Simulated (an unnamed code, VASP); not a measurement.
Two plane-wave programs on H4C2O

```
CELL_PARAMETERS angstrom
4.66651 0.00000 0.00304
0.00000 8.36651 0.00000
-3.50004 0.00000 6.49855
ATOMIC_POSITIONS crystal
H 0.83850 0.61004 0.56027
H 0.16150 0.11004 0.93973
H 0.16150 0.38996 0.43973
H 0.83850 0.88996 0.06027
H 0.93002 0.43683 0.73597
H 0.06998 0.93683 0.76403
H 0.06998 0.56317 0.26403
H 0.93002 0.06317 0.23597
H 0.57679 0.55519 0.87623
H 0.42321 0.05519 0.62377
H 0.42321 0.44481 0.12377
H 0.57679 0.94481 0.37623
H 0.47760 0.72710 0.69757
H 0.52240 0.22710 0.80243
H 0.52240 0.27290 0.30243
H 0.47760 0.77290 0.19757
C 0.85082 0.56107 0.70090
C 0.14918 0.06107 0.79910
C 0.14918 0.43893 0.29910
C 0.85082 0.93893 0.20090
C 0.64405 0.62965 0.78078
C 0.35595 0.12965 0.71922
C 0.35595 0.37035 0.21922
C 0.64405 0.87035 0.28078
O 0.98572 0.66907 0.87422
O 0.01428 0.16907 0.62578
O 0.01428 0.33093 0.12578
O 0.98572 0.83093 0.37422
```

Alike in both runs: functional PBE; dispersion D3(BJ); k mesh 6 × 4 × 4; occupations gaussian, width 0.02 eV; no spin polarisation.

The unnamed code relaxed the structure, and its values are those at the end. VASP's run is a single point on that final structure, the one shown.

|  | VASP | unnamed code |
| --- | --- | --- |
| version | VASP 6.6.1 | unnamed code |
| potentials or method | VASP PAW PBE potentials, release 64 (H, C, O) | scalar-relativistic, plane waves, PAW |
| plane-wave cutoff (eV) | 520 | 420 |
| valence electrons in the cell | 72 | 72 |

```csv
,VASP,unnamed code,unnamed code less VASP
gap on the k mesh at the Fermi level (eV),5.45,5.46,+0.012
least direct gap on the mesh (eV),5.55,5.56,+0.013
pressure (GPa),0.4,0.0,-0.37
rms of the force components (eV/Å),0.104,0.001,-0.1034
```

Cost of the runs:

- unnamed code: 102 s of wall time on 4 threads of an Arm Neoverse V1, started by `dft run input.yaml --threads 4 --pin off --max-ram 9216MiB --backend cpu --events-out ev --progress --plain --runs-dir out`.

Each time is that of a single run on a host shared with other jobs, which can slow it. The unnamed code's time covers its whole relaxation, of 8 steps. The unnamed code was a development build. These times show the scale of the cost.
